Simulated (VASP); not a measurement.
# Zr12O in VASP: relaxation of the atoms with PBE

Aim: the relaxation of the atoms of Zr12O with PBE.

Everything below comes from runs of VASP 6.6.1. Logs are shortened: lines on timing, memory, paths and dates and some standing lists are left out, and cuts for length are marked.

## 1. The cell of the first run

The cell holds a slab with vacuum, 13 atoms: a = 6.460 Å, b = 6.460 Å, c = 17.145 Å, α = 90.00°, β = 90.00°, γ = 60.00°.

## 2. Relaxation of the atoms, PBE

Input file INCAR:

```
PREC = Accurate ; ENCUT = 520
EDIFF = 1E-7 ; ISMEAR = 0
SIGMA = 0.15 ; LREAL = False
LASPH = True ; NELM = 80
ALGO = Normal ; ISIF = 2
LWAVE = False ; LCHARG = False
GGA = PE ; IBRION = 2
NSW = 80 ; EDIFFG = -0.03
KPAR = 2
```

Input file KPOINTS:

```
regular mesh
0
Gamma
  3 3 1
```

Input file POSCAR:

```
Zr12O
1.0
    6.4600000000      0.0000000000      0.0000000000
    3.2300000000      5.5945240000      0.0000000000
    0.0000000000      0.0000000000     17.1453900000
Zr O
12 1
Selective dynamics
Direct
    0.0000000000      0.0000000000      0.0583247000  F F F
    0.5000000000      0.0000000000      0.0583247000  F F F
    0.0000000000      0.5000000000      0.0583247000  F F F
    0.5000000000      0.5000000000      0.0583247000  F F F
   -0.1666667000      0.3333333000      0.2083764000  T T T
    0.3333333000      0.3333333000      0.2083764000  T T T
   -0.1666667000      0.8333333000      0.2083764000  T T T
    0.3333333000      0.8333333000      0.2083764000  T T T
    0.0000000000      0.0000000000      0.3584281000  T T T
    0.5000000000      0.0000000000      0.3584281000  T T T
    0.0000000000      0.5000000000      0.3584281000  T T T
    0.5000000000      0.5000000000      0.3584281000  T T T
    0.3135044000      0.3468612000      0.4593299000  T T T
```

Potentials or basis: VASP PAW PBE potentials, release 64 (Zr_sv, O).

The run is started by

```
cat potpaw_PBE.64/Zr_sv/POTCAR potpaw_PBE.64/O/POTCAR > POTCAR
mpirun -np 4 vasp_std > vasp.out
```

OUTCAR:

```text
PREC = Accurate
   ENCUT = 520
   EDIFF = 1E-7
   ISMEAR = 0
   LREAL = False
   LASPH = True
   NELM = 80
   ISIF = 2
   GGA = PE
   IBRION = 2
   NSW = 80
   EDIFFG = -0.03

 ion  position               nearest neighbor table
   1  0.000  0.000  0.058-   5 3.18   8 3.18   7 3.18   3 3.23   3 3.23   4 3.23   4 3.23   2 3.23
                             2 3.23
   2  0.500  0.000  0.058-   6 3.18   7 3.18   8 3.18   4 3.23   3 3.23   4 3.23   3 3.23   1 3.23
                             1 3.23
   3  0.000  0.500  0.058-   7 3.18   6 3.18   5 3.18   1 3.23   1 3.23   2 3.23   2 3.23   4 3.23
                             4 3.23
   4  0.500  0.500  0.058-   8 3.18   5 3.18   6 3.18   2 3.23   1 3.23   2 3.23   1 3.23   3 3.23
                             3 3.23
   5  0.833  0.333  0.208-   1 3.18   9 3.18   4 3.18  12 3.18  11 3.18   3 3.18   7 3.23   7 3.23
                             8 3.23   8 3.23   6 3.23   6 3.23
   6  0.333  0.333  0.208-   2 3.18  10 3.18   3 3.18  11 3.18   4 3.18  12 3.18   8 3.23   7 3.23
                             8 3.23   7 3.23   5 3.23   5 3.23
   7  0.833  0.833  0.208-   3 3.18  11 3.18  10 3.18   2 3.18   1 3.18   9 3.18   5 3.23   5 3.23
                             6 3.23   6 3.23   8 3.23   8 3.23
   8  0.333  0.833  0.208-   4 3.18  12 3.18   9 3.18   1 3.18  10 3.18   2 3.18   6 3.23   5 3.23
                             6 3.23   5 3.23   7 3.23   7 3.23
   9  0.000  0.000  0.358-   5 3.18   8 3.18   7 3.18  11 3.23  11 3.23  12 3.23  12 3.23  10 3.23
                            10 3.23
  10  0.500  0.000  0.358-  13 2.60   6 3.18   7 3.18   8 3.18  12 3.23  11 3.23  12 3.23  11 3.23
                             9 3.23   9 3.23
  11  0.000  0.500  0.358-  13 2.46   7 3.18   6 3.18   5 3.18   9 3.23   9 3.23  10 3.23  10 3.23
                            12 3.23  12 3.23
  12  0.500  0.500  0.358-  13 2.57   8 3.18   5 3.18   6 3.18  10 3.23   9 3.23  10 3.23   9 3.23
                            11 3.23  11 3.23
  13  0.314  0.347  0.459-  11 2.46  12 2.57  10 2.60

  LATTYP: Found a hexagonal cell.
 ALAT       =     6.4599999061
 C/A-ratio  =     2.6540851779

  Lattice vectors:

 A1 = (  -3.2300000000,  -5.5945240000,   0.0000000000)
 A2 = (   6.4600000000,   0.0000000000,   0.0000000000)
 A3 = (   0.0000000000,   0.0000000000,  17.1453900000)

Analysis of symmetry for initial positions (statically):
=====================================================================
 Subroutine PRICEL returns:
 Original cell was already a primitive cell.

 Routine SETGRP: Setting up the symmetry group for a
 hexagonal supercell.

 Subroutine GETGRP returns: Found  1 space group operations
 (whereof  1 operations were pure point group operations)
 out of a pool of 24 trial point group operations.

The static configuration has the point symmetry C_1 .

Analysis of symmetry for dynamics (positions and initial velocities):
=====================================================================
 Subroutine PRICEL returns:
 Original cell was already a primitive cell.

 Routine SETGRP: Setting up the symmetry group for a
 hexagonal supercell.

 Subroutine GETGRP returns: Found  1 space group operations
 (whereof  1 operations were pure point group operations)
 out of a pool of 24 trial point group operations.

The dynamic configuration has the point symmetry C_1 .

Analysis of constrained symmetry for selective dynamics:
=====================================================================
 Subroutine PRICEL returns:
 Original cell was already a primitive cell.

 Routine SETGRP: Setting up the symmetry group for a
 hexagonal supercell.

 Subroutine GETGRP returns: Found  1 space group operations
 (whereof  1 operations were pure point group operations)
 out of a pool of 24 trial point group operations.

The constrained configuration has the point symmetry C_1 .

 Subroutine INISYM returns: Found  1 space group operations
 (whereof  1 operations are pure point group operations),
 and found     1 'primitive' translations

----------------------------------------------------------------------------------------

                                     Primitive cell

  volume of cell :     619.6451

[... 53 lines left out ...]

  Length of vectors
     0.059582071  0.059582072  0.058324716

  Shift w.r.t. Gamma in fractional coordinates (k-lattice)
     0.000000000  0.000000000  0.000000000

 Subroutine IBZKPT returns following result:
 ===========================================

 Found      5 irreducible k-points:

 Following reciprocal coordinates:
            Coordinates               Weight
  0.000000  0.000000  0.000000      1.000000
  0.333333  0.000000  0.000000      2.000000
  0.333333  0.333333  0.000000      2.000000
  0.000000  0.333333  0.000000      2.000000
 -0.333333  0.333333  0.000000      2.000000
   k-points           NKPTS =      5   k-points in BZ     NKDIM =      5   number of bands    NBANDS=     90
   number of dos      NEDOS =    301   number of ions     NIONS =     13
   total plane-waves  NPLWV = 294912
   dimension x,y,z NGX =    48 NGY =   48 NGZ =  128
   dimension x,y,z NGXF=    96 NGYF=   96 NGZF=  256
   ions per type =              12   1
   NGX,Y,Z   is equivalent  to a cutoff of  12.35, 12.35, 12.41 a.u.
   NGXF,Y,Z  is equivalent  to a cutoff of  24.71, 24.71, 24.82 a.u.
 SYSTEM =  unknown system
   PREC   = accura    normal or accurate (medium, high low for compatibility)
   ISTART =      0    job   : 0-new  1-cont  2-samecut
   ICHARG =      2    charge: 1-file 2-atom 10-const
   ISPIN  =      1    spin polarized calculation?
   LNONCOLLINEAR =      F non collinear calculations
   LSORBIT =      F    spin-orbit coupling
   LASPH  =      T    aspherical Exc in radial PAW
   ENCUT  =  520.0 eV  38.22 Ry    6.18 a.u.  12.01 12.01 31.88*2*pi/ulx,y,z
   NELM   =     80;   NELMIN=  2; NELMDL= -5     # of ELM steps
   EDIFF  = 0.1E-06   stopping-criterion for ELM
   LREAL  =      F    real-space projection
   EDIFFG = -.3E-01   stopping-criterion for IOM
   NSW    =     80    number of steps for IOM
   IBRION =      2    ionic relax: 0-MD 1-quasi-New 2-CG
   NFREE  =      1    steps in history (QN), initial steepest desc. (CG)
   ISIF   =      2    stress and relaxation
   ISYM   =      2    0-nonsym 1-usesym 2-fastsym
   POTIM  = 0.5000    time-step for ionic-motion
   TEBEG  =    0.0;   TEEND  =   0.0 temperature during run
   PSTRESS=    0.0 pullay stress
   NELECT =     150.0000    total number of electrons
   NUPDOWN=      -1.0000    fix difference up-down
   EMIN   =  10.00;   EMAX   =-10.00  energy-range for DOS
   EFERMI =   0.00;   METHOD = LEGACY
   ISMEAR =     0;   SIGMA  =   0.15  broadening in eV -4-tet -1-fermi 0-gaus
   EFERMI_NEDOS =   21; number of points for ismear=-14 and -15
   IALGO  =     38    algorithm
   IMIX   =      4    mixing-type and parameters
     AMIX     =   0.40;   BMIX     =  1.00
     AMIX_MAG =   1.60;   BMIX_MAG =  1.00
  volume/ion in A,a.u.               =      47.67       321.66
  Fermi-wavevector in a.u.,A,eV,Ry     =   1.020291  1.928071 14.163592  1.040995
  Thomas-Fermi vector in A             =   2.153853
   LORBIT       =      0    0 simple, 1 ext, 2 COOP (PROOUT), +10 PAW based schemes
   GGA     = PE    functional components
   LHFCALC =     F    Hartree Fock is set to
   AEXX    =    0.0000 exact exchange contribution
   IVDW    =     0    specifies the selected vdW correction
   LEPSILON=     F    determine dielectric tensor
   LRPA    =     F    only Hartree local field effects (RPA)
 conjugate gradient relaxation of ions
 non-spin polarized calculation
 Gauss-broadening in eV      SIGMA  =   0.15
  energy-cutoff  :      520.00
  volume of cell :      619.65
 maximum number of plane-waves:     16740
   NGX = 25   NGY = 25   NGZ = 63

--------------------------------------- Ionic step        1  -------------------------------------------

 number of electron     150.0000005 magnetization

 Free energy of the ion-electron system (eV)
  ---------------------------------------------------
  ext. energy  EPLUGINS =         0.00000000
  ---------------------------------------------------
  free energy    TOTEN  =      -103.37255407 eV

  energy without entropy =     -103.14972641  energy(sigma->0) =     -103.26114024

------------------------ aborting loop because EDIFF is reached ----------------------------------------

  FORCE on cell =-STRESS in cart. coord.  units (eV):
  Direction    XX          YY          ZZ          XY          YZ          ZX
  --------------------------------------------------------------------------------------
  -------------------------------------------------------------------------------------
  Total      -12.0496568    -11.6851662    -12.2836824      0.1923717      0.1545230     -0.1807229
  in kB      -31.1560385    -30.2135982    -31.7611438      0.4974035      0.3995404     -0.4672839
  external PRESSURE =     -31.0435935 kB  Pullay stress =       0.0000000 kB
[... 122 lines left out ...]
  FREE ENERGIE OF THE ION-ELECTRON SYSTEM (eV)
  ---------------------------------------------------
  free  energy   TOTEN  =      -105.2283240724 eV

  energy  without entropy=     -104.9846874476  energy(sigma->0) =     -105.10650576

[... ionic steps 4 to 23 ...]

--------------------------------------- Ionic step       24  -------------------------------------------

 number of electron     150.0000006 magnetization

------------------------ aborting loop because EDIFF is reached ----------------------------------------
[... 89 lines left out ...]
--------------------------------------- Ionic step       26  -------------------------------------------

 number of electron     150.0000006 magnetization

 Free energy of the ion-electron system (eV)
  ---------------------------------------------------
  ext. energy  EPLUGINS =         0.00000000
  ---------------------------------------------------
  free energy    TOTEN  =      -105.70849761 eV

  energy without entropy =     -105.53990550  energy(sigma->0) =     -105.62420156

 E-fermi :   2.0312     XC(G=0):  -6.1665

 val. band max:        2.0205272888   @ k =   0.3333   0.0000   0.0000
 cond. band min:       2.0916103693   @ k =  -0.3333   0.3333   0.0000
 fundamental gap:      0.0710830805
 Fermi energy:         2.0312311733

 k-point     1 :       0.0000    0.0000    0.0000
  band No.  band energies     occupation
      1     -47.0243      2.00000
      2     -46.9468      2.00000
      3     -46.9440      2.00000
      4     -46.9250      2.00000
      5     -46.8435      2.00000
      6     -46.8267      2.00000
[... 439 lines left out ...]
     86       2.9289      0.00000
     87       2.9453      0.00000
 [bands above 87 left out]

------------------------ aborting loop because EDIFF is reached ----------------------------------------

  FORCE on cell =-STRESS in cart. coord.  units (eV):
  Direction    XX          YY          ZZ          XY          YZ          ZX
  --------------------------------------------------------------------------------------
  -------------------------------------------------------------------------------------
  Total       -5.3607632     -5.3192550     -0.2957894      0.0319919     -0.0548278      0.0519594
  in kB      -13.8609877    -13.7536626     -0.7648041      0.0827194     -0.1417647      0.1343480
  external PRESSURE =      -9.4598182 kB  Pullay stress =       0.0000000 kB
[... 28 lines left out ...]
  FREE ENERGIE OF THE ION-ELECTRON SYSTEM (eV)
  ---------------------------------------------------
  free  energy   TOTEN  =      -105.7084976090 eV

  energy  without entropy=     -105.5399055050  energy(sigma->0) =     -105.62420156

 reached required accuracy - stopping structural energy minimisation
```

It took 74 min on 4 MPI ranks of Intel Xeon Platinum 8488C (Sapphire Rapids), shared host; peak memory 0.49 GiB.

Results:

```
Free energy               : -105.7085 eV
Energy gained by relaxing : 179.7 meV/atom
Ionic steps               : 26
Band gap on the k mesh    : zero (bands 75 and 76 overlap by 0.93 eV)
```

Step by step:
```
step  energy change (eV)  largest force on free atoms (eV/Å)  pressure (GPa)
   1              0.0000                              4.3546           -3.10
   2             -1.3501                              3.2483           -2.92
   3             -1.8558                              1.8092           -1.90
   4             -1.8783                              1.1091           -2.23
   5             -1.8828                              1.0264           -2.15
   6             -1.9915                              0.5907           -2.16
   7             -2.0432                              0.6759           -2.06
   8             -2.1056                              0.6237           -2.13
   9             -2.1330                              1.0588           -2.15
  10             -2.1629                              0.9457           -2.05
  11             -2.1966                              0.7663           -1.82
  12             -2.2415                              0.4637           -1.69
  13             -2.2579                              0.4071           -1.53
  14             -2.2784                              0.3174           -1.50
  15             -2.3067                              0.3384           -1.40
  16             -2.3180                              0.1791           -1.37
  17             -2.3199                              0.2320           -1.35
  18             -2.3251                              0.1377           -1.25
  19             -2.3257                              0.1917           -1.21
  20             -2.3302                              0.0921           -1.15
  21             -2.3311                              0.1000           -1.11
  22             -2.3335                              0.0688           -1.07
  23             -2.3346                              0.1062           -1.02
  24             -2.3354                              0.0726           -0.93
  25             -2.3356                              0.0377           -0.96
  26             -2.3359                              0.0225           -0.95
```

Final structure:
```yaml
crystal:
  lattice:
    - [6.46000, 0.00000, 0.00000]
    - [3.23000, 5.59452, 0.00000]
    - [0.00000, 0.00000, 17.14539]
  atoms:
    - { symbol: Zr, position: [0.00000, 0.00000, 0.05832] }
    - { symbol: Zr, position: [0.50000, 0.00000, 0.05832] }
    - { symbol: Zr, position: [0.00000, 0.50000, 0.05832] }
    - { symbol: Zr, position: [0.50000, 0.50000, 0.05832] }
    - { symbol: Zr, position: [0.83133, 0.33656, 0.20182] }
    - { symbol: Zr, position: [0.33308, 0.33355, 0.19764] }
    - { symbol: Zr, position: [0.83134, 0.83232, 0.20179] }
    - { symbol: Zr, position: [0.33554, 0.83233, 0.20167] }
    - { symbol: Zr, position: [0.99800, 0.00139, 0.34506] }
    - { symbol: Zr, position: [0.50209, 0.99262, 0.35744] }
    - { symbol: Zr, position: [0.98912, 0.50586, 0.35769] }
    - { symbol: Zr, position: [0.50202, 0.50607, 0.35751] }
    - { symbol: O, position: [0.33145, 0.33471, 0.40476] }
```

Caveat: the k points lie up to 0.37 Å⁻¹ apart, too coarse for converged energies and pressures of a metal; there is no dipole correction, which matters where the two faces differ.

The gap in the log of VASP goes by the Fermi energy; the results here count the filled bands.